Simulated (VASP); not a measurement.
# B17N16 in VASP: further runs, part 2 of 3

VASP 6.6.1. The steps go on from the part before.

### 3 Single point, PBEsol, collinear spin

Contents of INCAR:

```
PREC     = Accurate       # precision mode
ENCUT    = 520            # plane-wave cutoff, eV
EDIFF    = 1E-7           # SCF threshold, eV
ISMEAR   = -1             # smearing method
SIGMA    = 0.05           # smearing width, eV
LREAL    = Auto         
LASPH    = True           # aspherical terms in the spheres
NELM     = 150            # most SCF steps
ALGO     = Normal         # electronic algorithm
ISIF     = 2              # what is computed and relaxed
LWAVE    = False          # write WAVECAR
LCHARG   = False          # write CHGCAR
ISPIN    = 2              # spin polarisation
MAGMOM   = 0 0 0 0 0 0 0 0 0 0 0 0 0 0 0 0 1 0 0 0 0 0 0 0 0 0 0 0 0 0 0 0 0 # initial moments
LORBIT   = 11             # projections on sites
GGA      = PS             # functional
NBANDS   = 92             # bands
```

Contents of KPOINTS:

```
regular mesh
0
Gamma
  1 1 1
```

Contents of POSCAR:

```
B17N16
1.0
   10.0400000000      0.0000000000      0.0000000000
   -5.0200000000      8.6948950000      0.0000000000
    0.0000000000      0.0000000000     11.0000000000
B N
17 16
Direct
    0.0000000000      0.0000000000      0.0909091000
    0.0000000000      0.2500000000      0.0909091000
    0.0000000000      0.5000000000      0.0909091000
    0.0000000000      0.7500000000      0.0909091000
    0.2500000000      0.0000000000      0.0909091000
    0.2500000000      0.2500000000      0.0909091000
    0.2500000000      0.5000000000      0.0909091000
    0.2500000000      0.7500000000      0.0909091000
    0.5000000000      0.0000000000      0.0909091000
    0.5000000000      0.2500000000      0.0909091000
    0.5000000000      0.5000000000      0.0909091000
    0.5000000000      0.7500000000      0.0909091000
    0.7500000000      0.0000000000      0.0909091000
    0.7500000000      0.2500000000      0.0909091000
    0.7500000000      0.5000000000      0.0909091000
    0.7500000000      0.7500000000      0.0909091000
    0.4325860000      0.9618775000      0.2372727000
    0.1666667000      0.0833333000      0.0909091000
    0.1666667000      0.3333333000      0.0909091000
    0.1666667000      0.5833333000      0.0909091000
    0.1666667000      0.8333333000      0.0909091000
    0.4166667000      0.0833333000      0.0909091000
    0.4166667000      0.3333333000      0.0909091000
    0.4166667000      0.5833333000      0.0909091000
    0.4166667000      0.8333333000      0.0909091000
    0.6666667000      0.0833333000      0.0909091000
    0.6666667000      0.3333333000      0.0909091000
    0.6666667000      0.5833333000      0.0909091000
    0.6666667000      0.8333333000      0.0909091000
    0.9166667000      0.0833333000      0.0909091000
    0.9166667000      0.3333333000      0.0909091000
    0.9166667000      0.5833333000      0.0909091000
    0.9166667000      0.8333333000      0.0909091000
```

Potentials or basis: VASP PAW PBE potentials, release 64 (B, N).

Run with:

```bash
$ cat potpaw_PBE.64/B/POTCAR potpaw_PBE.64/N/POTCAR > POTCAR
$ mpirun -np 1 vasp_gam > vasp.out
```

OUTCAR:

```text
PREC = Accurate
   ENCUT = 520
   EDIFF = 1E-7
   ISMEAR = -1
   LREAL = Auto
   LASPH = True
   NELM = 150
   ISIF = 2
   ISPIN = 2
   LORBIT = 11
   GGA = PS

 ion  position               nearest neighbor table
   1  0.000  0.000  0.091-  30 1.45  33 1.45  18 1.45
   2  0.000  0.250  0.091-  31 1.45  30 1.45  19 1.45
   3  0.000  0.500  0.091-  32 1.45  31 1.45  20 1.45
   4  0.000  0.750  0.091-  33 1.45  32 1.45  21 1.45
   5  0.250  0.000  0.091-  18 1.45  21 1.45  22 1.45
   6  0.250  0.250  0.091-  19 1.45  18 1.45  23 1.45
   7  0.250  0.500  0.091-  20 1.45  19 1.45  24 1.45
   8  0.250  0.750  0.091-  21 1.45  20 1.45  25 1.45
   9  0.500  0.000  0.091-  22 1.45  25 1.45  26 1.45  17 1.71
  10  0.500  0.250  0.091-  23 1.45  22 1.45  27 1.45
[... 458 lines left out ...]
      2.51000      0.00000      1.00000        -0.589716     -0.036449      0.088381
      1.25500      2.17372      1.00000        -0.100968     -0.021787      0.016568
[... 25 lines left out ...]
      6.27500      5.07202      1.00000        -0.070355      0.008533     -0.003710
      5.02000      7.24575      1.00000        -0.038818     -0.064359     -0.003510
 -----------------------------------------------------------------------------------
    total drift:                                0.000393     -0.000007      0.038733

  FREE ENERGIE OF THE ION-ELECTRON SYSTEM (eV)
  ---------------------------------------------------
  free  energy   TOTEN  =      -292.7034328477 eV

  energy  without entropy=     -292.7032252736  energy(sigma->0) =     -292.70332906

 total charge

# of ion       s       p       d       tot
------------------------------------------
    1        0.736   1.423   0.000   2.159
    2        0.736   1.421   0.000   2.157
    3        0.736   1.423   0.000   2.159
    4        0.735   1.422   0.000   2.157
    5        0.735   1.422   0.000   2.157
    6        0.737   1.421   0.000   2.157
[... 25 lines left out ...]
   32        1.217   2.783   0.000   4.000
   33        1.217   2.783   0.000   4.000
--------------------------------------------------
tot         32.184  67.995   0.000 100.179

 magnetization (x)

# of ion       s       p       d       tot
------------------------------------------
    1        0.000   0.002   0.000   0.002
    2        0.000   0.000   0.000   0.001
    3        0.000   0.002   0.000   0.002
    4       -0.000   0.002   0.000   0.001
    5        0.000   0.005   0.000   0.005
    6       -0.000  -0.000   0.000  -0.000
[... 25 lines left out ...]
   32        0.000   0.006   0.000   0.006
   33        0.000   0.005   0.000   0.006
--------------------------------------------------
tot          0.030   0.552   0.000   0.581
```

Run time: 6.8 min. Hardware: 1 thread of AMD EPYC 9R45 (Zen 5), shared host; peak memory 1.3 GiB.

Results:

| Quantity | Value |
| --- | --- |
| Free energy | -292.7034 eV |
| Largest force | 2.239 eV/Å |
| Band gap on the k mesh | 0.84 eV |
| Net moment | 1.00 μB per cell |
| Site moments | B +0.00, +0.01, -0.00, +0.11, +0.28 (each value once); N +0.00, +0.04, +0.02, -0.00, +0.01 (each value once) μB |
| Valence electrons inside the program's atomic spheres | B 2.16, 2.30, 2.15, 1.54 (each value once); N 4.00, 3.99 (each value once) |

Forces in eV/Å, atoms in the order of the input:
```
B   -0.078  0.040  0.018
B   -0.095 -0.051  0.004
B   -0.010 -0.092  0.019
B   -0.013 -0.012 -0.001
B   -0.590 -0.036  0.088
B   -0.101 -0.022  0.017
B   -0.080 -0.092  0.018
B   -0.428 -0.542  0.123
B    1.850  1.230  0.280
B    0.074  0.700  0.093
B    0.114  0.044 -0.005
B    0.750 -0.351  0.078
B   -0.210  0.430 -0.060
B    0.243 -0.389 -0.059
B    0.043  0.070  0.012
B    0.107 -0.017  0.013
B   -0.564 -0.444  1.976
N    0.143 -0.028 -0.032
N    0.099  0.062 -0.001
N    0.060  0.147 -0.038
N   -0.132 -0.081 -0.331
N   -1.061 -0.160 -0.656
N    0.142 -0.134 -0.021
N   -0.065  0.234 -0.024
N   -0.675 -0.809 -0.599
N    1.048  0.593 -1.026
N   -0.289 -0.095  0.045
N   -0.052 -0.017 -0.010
N   -0.274 -0.205  0.050
N    0.115 -0.029  0.017
N    0.041  0.114  0.018
N   -0.070  0.009 -0.004
N   -0.039 -0.064 -0.004
```

Caveat: the k points lie up to 0.72 Å⁻¹ apart; the PAW data sets were made with another functional, which shifts forces and pressure a little.

### 4 Single point, PBEsol, collinear spin

Contents of INCAR:

```
SYSTEM = B17N16
PREC = Accurate
ENCUT = 520
EDIFF = 1E-7
ISMEAR = -1
SIGMA = 0.05
LREAL = Auto
LASPH = .TRUE.
NELM = 150
ALGO = Normal
ISIF = 2
LWAVE = .FALSE.
LCHARG = .TRUE.
ISPIN = 2
MAGMOM = 0 0 0 0 0 0 0 0 0.06 0 0 0 0 0 0 0 0.18 0 0 0 0 0 0 0 0 0 0 0 0 0 0 0 0
LORBIT = 11
GGA = PS
LELF = .TRUE.
LVHAR = .TRUE.
NBANDS = 92
```

Contents of KPOINTS:

```
regular mesh
0
G
  1 1 1
  0 0 0
```

Contents of POSCAR:

```
B17N16
1.0
   10.0400000000      0.0000000000      0.0000000000
   -5.0200000000      8.6948950000      0.0000000000
    0.0000000000      0.0000000000     11.0000000000
B N
17 16
Direct
   -0.0000771174      0.0027778369      0.0869820909
   -0.0002713102      0.2526033954      0.0847859091
   -0.0012557926      0.5018059448      0.0848785455
   -0.0008155310      0.7523458305      0.0897532727
    0.2509712926      0.0042684817      0.0929120000
    0.2499491006      0.2525936196      0.0848371818
    0.2494187165      0.5017629310      0.0849330000
    0.2447508083      0.7491171544      0.0931955455
    0.5034766621      0.0099184637      0.1243470909
    0.4995811422      0.2529262286      0.0906100909
    0.5001208567      0.5018112352      0.0849641818
    0.5014146127      0.7491120939      0.0933567273
    0.7503741693      0.0042883784      0.0928270000
    0.7504022615      0.2529158777      0.0905860000
    0.7496507399      0.5022640296      0.0883122727
    0.7502065542      0.7523573315      0.0897479091
    0.4377154801      0.8779283706      0.2484020000
    0.1663168224      0.0859366329      0.0862464545
    0.1664860034      0.3358979033      0.0842798182
    0.1656338163      0.5849692262      0.0850665455
    0.1664975409      0.8357865161      0.0937183636
    0.4158427345      0.0880705287      0.0979686364
    0.4164203809      0.3362282121      0.0844156364
    0.4163887325      0.5849623256      0.0851454545
    0.4145149904      0.8320279888      0.1070863636
    0.6692765957      0.0880615580      0.0979690909
    0.6667266077      0.3363880760      0.0909284545
    0.6666593809      0.5861225466      0.0874444545
    0.6663497050      0.8358061828      0.0936732727
    0.9166873704      0.0859452587      0.0861714545
    0.9168663556      0.3362201614      0.0843579091
    0.9165095448      0.5861101255      0.0873818182
    0.9164637990      0.8358797892      0.0890793636
```

Potentials or basis: VASP PAW PBE potentials, release 64 (B, N).

Run with:

```bash
$ cat potpaw_PBE.64/B/POTCAR potpaw_PBE.64/N/POTCAR > POTCAR
$ mpirun -np 1 vasp_gam > vasp.out
```

OUTCAR:

```text
SYSTEM = B17N16
   PREC = Accurate
   ENCUT = 520
   EDIFF = 1E-7
   ISMEAR = -1
   LREAL = Auto
   LASPH = .TRUE.
   NELM = 150
   ISIF = 2
   ISPIN = 2
   LORBIT = 11
   GGA = PS

 ion  position               nearest neighbor table
   1  1.000  0.003  0.087-  18 1.45  30 1.45  33 1.45
   2  1.000  0.253  0.085-  31 1.45  30 1.45  19 1.45
   3  0.999  0.502  0.085-  31 1.44  32 1.45  20 1.45
   4  0.999  0.752  0.090-  33 1.45  32 1.45  21 1.46
   5  0.251  0.004  0.093-  22 1.43  18 1.45  21 1.46
   6  0.250  0.253  0.085-  23 1.45  18 1.45  19 1.45
   7  0.249  0.502  0.085-  19 1.44  24 1.45  20 1.45
   8  0.245  0.749  0.093-  20 1.43  21 1.43  25 1.48
   9  0.503  0.010  0.124-  22 1.47  26 1.47  25 1.56  17 1.78
[... 459 lines left out ...]
      2.49832      0.03711      1.02203         0.000935      0.002182      0.003021
      1.24147      2.19628      0.93321        -0.011111      0.001668     -0.006048
[... 25 lines left out ...]
      6.25948      5.09617      0.96120        -0.005871     -0.001734      0.004086
      5.00518      7.26789      0.97987        -0.000047     -0.000091      0.011473
 -----------------------------------------------------------------------------------
    total drift:                                0.014113     -0.006305     -0.003792

  FREE ENERGIE OF THE ION-ELECTRON SYSTEM (eV)
  ---------------------------------------------------
  free  energy   TOTEN  =      -293.4438728829 eV

  energy  without entropy=     -293.4438322563  energy(sigma->0) =     -293.44385257

 total charge

# of ion       s       p       d       tot
------------------------------------------
    1        0.737   1.425   0.000   2.161
    2        0.737   1.422   0.000   2.159
    3        0.738   1.431   0.000   2.169
    4        0.736   1.423   0.000   2.159
    5        0.735   1.420   0.000   2.155
    6        0.737   1.422   0.000   2.159
[... 25 lines left out ...]
   32        1.217   2.785   0.000   4.002
   33        1.217   2.786   0.000   4.003
--------------------------------------------------
tot         32.062  68.088   0.000 100.149

 magnetization (x)

# of ion       s       p       d       tot
------------------------------------------
    1        0.000   0.002   0.000   0.003
    2       -0.000  -0.000   0.000  -0.000
    3        0.000   0.001   0.000   0.002
    4       -0.000  -0.000   0.000  -0.001
    5        0.000   0.004   0.000   0.004
    6       -0.000  -0.000   0.000  -0.000
[... 25 lines left out ...]
   32        0.000   0.001   0.000   0.001
   33        0.000   0.001   0.000   0.001
--------------------------------------------------
tot          0.049   0.504   0.000   0.553
```

OSZICAR:

```text
N       E                     dE             d eps       ncg     rms          rms(c)
DAV:   1     0.126291627265E+04    0.12629E+04   -0.60764E+04   384   0.120E+03
DAV:   2    -0.128337178805E+03   -0.13913E+04   -0.13294E+04   520   0.293E+02
[... 21 lines left out ...]
DAV:  24    -0.293443865184E+03   -0.54129E-05   -0.26359E-07   304   0.106E-03    0.385E-04
DAV:  25    -0.293443870365E+03   -0.51808E-05   -0.33344E-07   336   0.903E-04    0.209E-04
DAV:  26    -0.293443871918E+03   -0.15535E-05   -0.68120E-08   272   0.523E-04    0.121E-04
DAV:  27    -0.293443872743E+03   -0.82422E-06   -0.43557E-08   288   0.406E-04    0.789E-05
DAV:  28    -0.293443872850E+03   -0.10786E-06   -0.32929E-09   288   0.239E-04    0.556E-05
DAV:  29    -0.293443872883E+03   -0.32380E-07    0.16066E-09   264   0.153E-04
   1 F= -.29344387E+03 E0= -.29344385E+03  d E =-.406266E-04  mag=     1.0000
```

stdout:

```text
POSCAR found type information on POSCAR B N
 POSCAR found :  2 types and      33 ions
 scaLAPACK will be used
 -----------------------------------------------------------------------------
|                                                                             |
|                                                                             |
|     You enforced a specific xc type in the INCAR file but a different       |
|     I HOPE YOU KNOW WHAT YOU ARE DOING!                                     |
|                                                                             |
 -----------------------------------------------------------------------------

 LDA part: xc-table for (Slater+PW92), standard interpolation
 POSCAR, INCAR and KPOINTS ok, starting setup
 FFT: planning ... GRIDC
 FFT: planning ... GRID_SOFT
 FFT: planning ... GRID
 WAVECAR not read
 entering main loop
```

Run time: 7.2 min. Hardware: 1 thread of AMD EPYC 9R45 (Zen 5), shared host; peak memory 1.3 GiB.

What came out:

- Free energy: -293.4439 eV
- Largest force: 0.032 eV/Å
- Band gap on the k mesh: 1.04 eV
- Net moment: 1.00 μB per cell
- Site moments: B +0.00, -0.00, +0.12, +0.30 (each value once); N -0.00, +0.00, +0.01, +0.03 (each value once) μB
- Valence electrons inside the program's atomic spheres: B 2.16, 2.17, 2.15, 2.11, 1.61 (each value once); N 4.00, 4.01, 3.98 (each value once)

Forces in eV/Å, atoms in the order of the input:
```
B   -0.001  0.000 -0.009
B    0.009  0.000 -0.006
B    0.005  0.005 -0.001
B    0.009  0.009 -0.005
B    0.001  0.002  0.003
B   -0.011  0.002 -0.006
B   -0.003 -0.003  0.013
B   -0.008 -0.008  0.004
B    0.001 -0.013  0.003
B    0.010  0.005  0.002
B   -0.004  0.005 -0.004
B    0.004 -0.006 -0.013
B   -0.006  0.000  0.009
B   -0.010  0.007  0.003
B    0.004 -0.001 -0.003
B   -0.005  0.008 -0.004
B   -0.002  0.015  0.026
N   -0.002  0.000  0.001
N    0.000 -0.012 -0.003
N   -0.007 -0.001 -0.007
N    0.002  0.007 -0.007
N    0.001 -0.007  0.002
N    0.006  0.000  0.003
N    0.010  0.004 -0.001
N    0.009 -0.025 -0.019
N   -0.001 -0.005 -0.005
N   -0.002  0.014  0.002
N    0.002 -0.003  0.003
N   -0.006  0.003 -0.001
N    0.005  0.000  0.000
N   -0.005  0.001  0.003
N   -0.006 -0.002  0.004
N    0.000  0.000  0.011
```

Levels at points of the mesh, in eV from the valence-band top:
Spin up:
| k point | band 63 | band 64 | band 65 | band 66 | band 67 | band 68 | band 69 | band 70 |
| --- | --- | --- | --- | --- | --- | --- | --- | --- |
| (0.00, 0.00, 0.00) | -2.93 | -2.79 | -1.70 | 0.00 | 1.04 | 2.56 | 3.03 | 3.07 |
Spin down:
| k point | band 63 | band 64 | band 65 | band 66 | band 67 | band 68 |
| --- | --- | --- | --- | --- | --- | --- |
| (0.00, 0.00, 0.00) | -2.91 | -2.73 | -1.24 | 1.09 | 1.30 | 2.59 |

Caveat: the k points lie up to 0.72 Å⁻¹ apart; the PAW data sets were made with another functional, which shifts forces and pressure a little.

(Part 2 of 3 ends here.)
